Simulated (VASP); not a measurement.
# Lu3Si (Pmm2) in VASP: single point with PBE

Aim: the single point of Lu3Si with PBE.

Program: VASP 6.6.1. These are calculated values, not measurements. Logs are shortened: lines on timing, memory, paths and dates and some standing lists are left out, and cuts for length are marked.

## 1. The cell of the first run

The structure is orthorhombic, space group Pmm2 (No. 25). Conventional cell: a = 4.521 Å, b = 4.521 Å, c = 4.521 Å, α = 90.00°, β = 90.00°, γ = 90.00°. Within 4.2 Å of Lu (site symmetry mm2) lie 8 Lu at 3.20 Å and 4 Si at 3.20 Å. Lu (site symmetry mm2) has 8 Lu at 3.14 to 3.25 Å and 4 Si at 3.20 Å within 4.1 Å. Lu (site symmetry mm2) has 8 Lu at 3.14 to 3.25 Å and 4 Si at 3.14 to 3.25 Å within 4.1 Å. Si (site symmetry mm2) has 12 Lu at 3.14 to 3.25 Å within 4.1 Å.

## 2. Single point, PBE (atom 3 (Lu) moved 0.08 Å along z)

The input, INCAR:

```
ALGO = Fast
EDIFF = 1E-6
ENCUT = 520
GGA = PE
ISIF = 2
ISMEAR = 0
LASPH = T
LCHARG = T
LELF = T
LREAL = F
LVHAR = T
LWAVE = F
NBANDS = 48
NELM = 100
PREC = Accurate
SIGMA = 0.05
```

The input, KPOINTS:

```
k-points
0
Gamma
  8 8 8
```

The input, POSCAR:

```
Lu3Si
1.0
    4.5206760063      0.0000000000      0.0000000000
    0.0000000000      4.5206760063      0.0000000000
    0.0000000000      0.0000000000      4.5206760063
Lu Si
3 1
Direct
    0.0000000000      0.5000000000      0.5000000000
    0.5000000000      0.5000000000      0.0000000000
    0.5000000000      0.0000000000      0.5176964684
    0.0000000000      0.0000000000      0.0000000000
```

Potentials or basis: VASP PAW PBE potentials, release 64 (Lu, Si).

Command:

```
cat potpaw_PBE.64/Lu/POTCAR potpaw_PBE.64/Si/POTCAR > POTCAR
mpirun -np 1 vasp_std > vasp.out
```

OUTCAR:

```text
EDIFF = 1E-6
   ENCUT = 520
   GGA = PE
   ISIF = 2
   ISMEAR = 0
   LASPH = T
   LREAL = F
   NELM = 100
   PREC = Accurate

 ion  position               nearest neighbor table
   1  0.000  0.500  0.500-   2 3.20   4 3.20   2 3.20   4 3.20   4 3.20   4 3.20   2 3.20   2 3.20
                             3 3.20   3 3.20   3 3.20   3 3.20
   2  0.500  0.500  0.000-   3 3.14   3 3.14   4 3.20   1 3.20   1 3.20   4 3.20   1 3.20   4 3.20
                             1 3.20   4 3.20   3 3.25   3 3.25
   3  0.500  0.000  0.518-   2 3.14   4 3.14   2 3.14   4 3.14   1 3.20   1 3.20   1 3.20   1 3.20
                             2 3.25   4 3.25   4 3.25   2 3.25
   4  0.000  0.000  0.000-   3 3.14   3 3.14   1 3.20   1 3.20   1 3.20   2 3.20   1 3.20   2 3.20
                             2 3.20   2 3.20   3 3.25   3 3.25

  LATTYP: Found a simple cubic cell.
 ALAT       =     4.5206760063

  Lattice vectors:

 A1 = (   4.5206760063,   0.0000000000,   0.0000000000)
 A2 = (   0.0000000000,   4.5206760063,   0.0000000000)
 A3 = (   0.0000000000,   0.0000000000,   4.5206760063)

Analysis of symmetry for initial positions (statically):
=====================================================================
 Subroutine PRICEL returns:
 Original cell was already a primitive cell.

 Routine SETGRP: Setting up the symmetry group for a
 simple cubic supercell.

 Subroutine GETGRP returns: Found  4 space group operations
 (whereof  4 operations were pure point group operations)
 out of a pool of 48 trial point group operations.

The static configuration has the point symmetry C_2v.

Analysis of symmetry for dynamics (positions and initial velocities):
=====================================================================
 Subroutine PRICEL returns:
 Original cell was already a primitive cell.

 Routine SETGRP: Setting up the symmetry group for a
 simple cubic supercell.

 Subroutine GETGRP returns: Found  4 space group operations
 (whereof  4 operations were pure point group operations)
 out of a pool of 48 trial point group operations.

The dynamic configuration has the point symmetry C_2v.

 Subroutine INISYM returns: Found  4 space group operations
 (whereof  4 operations are pure point group operations),
 and found     1 'primitive' translations

----------------------------------------------------------------------------------------

                                     Primitive cell

  volume of cell :      92.3868

  direct lattice vectors                    reciprocal lattice vectors
     4.520676006  0.000000000  0.000000000     0.221205855  0.000000000  0.000000000
     0.000000000  4.520676006  0.000000000     0.000000000  0.221205855  0.000000000
     0.000000000  0.000000000  4.520676006     0.000000000  0.000000000  0.221205855

  length of vectors
     4.520676006  4.520676006  4.520676006     0.221205855  0.221205855  0.221205855

  position of ions in fractional coordinates (direct lattice)
     0.000000000  0.500000000  0.500000000
     0.500000000  0.500000000  0.000000000
     0.500000000  0.000000000  0.517696468
     0.000000000  0.000000000  0.000000000

  ion indices of the primitive-cell ions
   primitive index   ion index
                 1           1
                 2           2
                 3           3
                 4           4

----------------------------------------------------------------------------------------

 KPOINTS: k-points

Automatic generation of k-mesh.
 Grid dimensions read from file:
 generate k-points for:    8    8    8

 Generating k-lattice:

  Cartesian coordinates                     Fractional coordinates (reciprocal lattice)
     0.027650732  0.000000000  0.000000000     0.125000000  0.000000000  0.000000000
     0.000000000  0.027650732  0.000000000     0.000000000  0.125000000  0.000000000
     0.000000000  0.000000000  0.027650732     0.000000000  0.000000000  0.125000000

  Length of vectors
     0.027650732  0.027650732  0.027650732

  Shift w.r.t. Gamma in fractional coordinates (k-lattice)
     0.000000000  0.000000000  0.000000000

 Subroutine IBZKPT returns following result:
 ===========================================

 Found    125 irreducible k-points:

 Following reciprocal coordinates:
            Coordinates               Weight
  0.000000  0.000000  0.000000      1.000000
  0.125000  0.000000  0.000000      2.000000
  0.000000  0.125000  0.000000      2.000000
  0.000000  0.000000  0.125000      2.000000
  0.250000  0.000000  0.000000      2.000000
  0.000000  0.250000  0.000000      2.000000
[... 16 lines left out ...]
  0.375000  0.125000  0.000000      4.000000
  0.000000  0.375000  0.125000      4.000000
 [... further k-points ...]
   k-points           NKPTS =    125   k-points in BZ     NKDIM =    125   number of bands    NBANDS=     48
   number of dos      NEDOS =    301   number of ions     NIONS =      4
   total plane-waves  NPLWV =  46656
   dimension x,y,z NGX =    36 NGY =   36 NGZ =   36
   dimension x,y,z NGXF=    72 NGYF=   72 NGZF=   72
   ions per type =               3   1
   NGX,Y,Z   is equivalent  to a cutoff of  13.24, 13.24, 13.24 a.u.
   NGXF,Y,Z  is equivalent  to a cutoff of  26.48, 26.48, 26.48 a.u.
 SYSTEM =  unknown system
   PREC   = accura    normal or accurate (medium, high low for compatibility)
   ISTART =      0    job   : 0-new  1-cont  2-samecut
   ICHARG =      2    charge: 1-file 2-atom 10-const
   ISPIN  =      1    spin polarized calculation?
   LNONCOLLINEAR =      F non collinear calculations
   LSORBIT =      F    spin-orbit coupling
   LASPH  =      T    aspherical Exc in radial PAW
   ENCUT  =  520.0 eV  38.22 Ry    6.18 a.u.   8.41  8.41  8.41*2*pi/ulx,y,z
   NELM   =    100;   NELMIN=  2; NELMDL= -5     # of ELM steps
   EDIFF  = 0.1E-05   stopping-criterion for ELM
   LREAL  =      F    real-space projection
   EDIFFG = 0.1E-04   stopping-criterion for IOM
   NSW    =      0    number of steps for IOM
   IBRION =     -1    ionic relax: 0-MD 1-quasi-New 2-CG
   NFREE  =      0    steps in history (QN), initial steepest desc. (CG)
   ISIF   =      2    stress and relaxation
   ISYM   =      2    0-nonsym 1-usesym 2-fastsym
   POTIM  = 0.5000    time-step for ionic-motion
   TEBEG  =    0.0;   TEEND  =   0.0 temperature during run
   PSTRESS=    0.0 pullay stress
   NELECT =      79.0000    total number of electrons
   NUPDOWN=      -1.0000    fix difference up-down
   EMIN   =  10.00;   EMAX   =-10.00  energy-range for DOS
   EFERMI =   0.00;   METHOD = LEGACY
   ISMEAR =     0;   SIGMA  =   0.05  broadening in eV -4-tet -1-fermi 0-gaus
   EFERMI_NEDOS =   21; number of points for ismear=-14 and -15
   IALGO  =     68    algorithm
   IMIX   =      4    mixing-type and parameters
     AMIX     =   0.40;   BMIX     =  1.00
     AMIX_MAG =   1.60;   BMIX_MAG =  1.00
  volume/ion in A,a.u.               =      23.10       155.86
  Fermi-wavevector in a.u.,A,eV,Ry     =   1.553867  2.936383 32.851298  2.414502
  Thomas-Fermi vector in A             =   2.658036
   LORBIT       =      0    0 simple, 1 ext, 2 COOP (PROOUT), +10 PAW based schemes
   GGA     = PE    functional components
   LHFCALC =     F    Hartree Fock is set to
   AEXX    =    0.0000 exact exchange contribution
   IVDW    =     0    specifies the selected vdW correction
   LEPSILON=     F    determine dielectric tensor
   LRPA    =     F    only Hartree local field effects (RPA)
 non-spin polarized calculation
 RMM-DIIS sequential band-by-band and
 Gauss-broadening in eV      SIGMA  =   0.05
  energy-cutoff  :      520.00
  volume of cell :       92.39
 maximum number of plane-waves:      2517
 NGX is ok and might be reduce to    36

 number of electron      79.0000012 magnetization

 Free energy of the ion-electron system (eV)
  ---------------------------------------------------
  ext. energy  EPLUGINS =         0.00000000
  ---------------------------------------------------
  free energy    TOTEN  =       -19.89007423 eV

  energy without entropy =      -19.88463738  energy(sigma->0) =      -19.88735580

 E-fermi :   3.9028     XC(G=0): -11.2267

 val. band max:        3.9010598663   @ k =   0.1250   0.2500   0.2500
 cond. band min:       3.9056126616   @ k =   0.2500   0.2500   0.1250
 fundamental gap:      0.0045527953
 Fermi energy:         3.9028032198

 k-point     1 :       0.0000    0.0000    0.0000
  band No.  band energies     occupation
      1     -52.2979      2.00000
      2     -52.2147      2.00000
      3     -52.2139      2.00000
      4     -23.3148      2.00000
      5     -23.3112      2.00000
      6     -23.3090      2.00000
[... 40 lines left out ...]
     47       7.4458      0.00000
     48       9.8365      0.00000

 k-point     2 :       0.1250    0.0000    0.0000
  band No.  band energies     occupation
      1     -52.2951      2.00000
      2     -52.2175      2.00000
      3     -52.2139      2.00000
      4     -23.3003      2.00000
      5     -23.2971      2.00000
      6     -23.2865      2.00000
[... 40 lines left out ...]
     47       7.6271      0.00000
     48       9.3655      0.00000

 k-point     3 :       0.0000    0.1250    0.0000
  band No.  band energies     occupation
      1     -52.2950      2.00000
      2     -52.2169      2.00000
      3     -52.2146      2.00000
      4     -23.3009      2.00000
      5     -23.2943      2.00000
      6     -23.2890      2.00000
[... 40 lines left out ...]
     47       7.6287      0.00000
     48       9.2547      0.00000

 k-point     4 :       0.0000    0.0000    0.1250
  band No.  band energies     occupation
      1     -52.2951      2.00000
      2     -52.2177      2.00000
      3     -52.2137      2.00000
      4     -23.3002      2.00000
      5     -23.2942      2.00000
      6     -23.2893      2.00000
[... 958 lines left out ...]
     47       7.8793      0.00000
     48       8.0559      0.00000

 k-point    23 :       0.3750    0.1250    0.0000
  band No.  band energies     occupation
      1     -52.2747      2.00000
      2     -52.2356      2.00000
      3     -52.2159      2.00000
      4     -23.2380      2.00000
      5     -23.1925      2.00000
      6     -23.1009      2.00000
[... 40 lines left out ...]
     47       7.7479      0.00000
     48       7.9719      0.00000

 k-point    24 :       0.0000    0.3750    0.1250
  band No.  band energies     occupation
      1     -52.2743      2.00000
      2     -52.2354      2.00000
      3     -52.2166      2.00000
      4     -23.2397      2.00000
      5     -23.1889      2.00000
      6     -23.1062      2.00000
[... 40 lines left out ...]
     47       7.7844      0.00000
     48       8.0281      0.00000

 [... further k-points ...]
[... 5 lines left out ...]
  --------------------------------------------------------------------------------------
  -------------------------------------------------------------------------------------
  Total       -4.2666715     -4.2705842     -4.2582784      0.0000000      0.0000000      0.0000000
  in kB      -73.9928313    -74.0606857    -73.8472770      0.0000000      0.0000000      0.0000000
  external PRESSURE =     -73.9669313 kB  Pullay stress =       0.0000000 kB

 VOLUME and BASIS-vectors are now :
 -----------------------------------------------------------------------------
  energy-cutoff  :      520.00
  volume of cell :       92.39
      direct lattice vectors                 reciprocal lattice vectors
     4.520676006  0.000000000  0.000000000     0.221205855  0.000000000  0.000000000
     0.000000000  4.520676006  0.000000000     0.000000000  0.221205855  0.000000000
     0.000000000  0.000000000  4.520676006     0.000000000  0.000000000  0.221205855

 POSITION                                       TOTAL-FORCE (eV/Angst)
 -----------------------------------------------------------------------------------
      0.00000      2.26034      2.26034         0.000000      0.000000      0.042277
      2.26034      2.26034      0.00000         0.000000      0.000000      0.318335
      2.26034      0.00000      2.34034         0.000000      0.000000     -0.408663
      0.00000      0.00000      0.00000         0.000000      0.000000      0.048051
 -----------------------------------------------------------------------------------
    total drift:                                0.000000      0.000000     -0.000468

  FREE ENERGIE OF THE ION-ELECTRON SYSTEM (eV)
  ---------------------------------------------------
  free  energy   TOTEN  =       -19.8900742266 eV

  energy  without entropy=      -19.8846373755  energy(sigma->0) =      -19.88735580
```

Run time: 24 min. Hardware: 1 thread of AMD EPYC 9R45 (Zen 5), shared host; peak memory 0.51 GiB.

Results:

```
Free energy            : -19.8901 eV
Pressure               : -7.4 GPa
Largest force          : 0.409 eV/Å
Band gap on the k mesh : zero (an odd number of electrons rules out a gap without spin polarisation)
```

Forces on the atoms (eV/Å):
```
Lu   0.000  0.000  0.042
Lu   0.000  0.000  0.318
Lu   0.000  0.000 -0.409
Si   0.000  0.000  0.048
```

Caveat: the cell differs from its parent crystal (atom 3 (Lu) moved 0.08 Å along z); the cell stands under tension; spin-orbit coupling is left out, which moves the levels of the heavy elements.
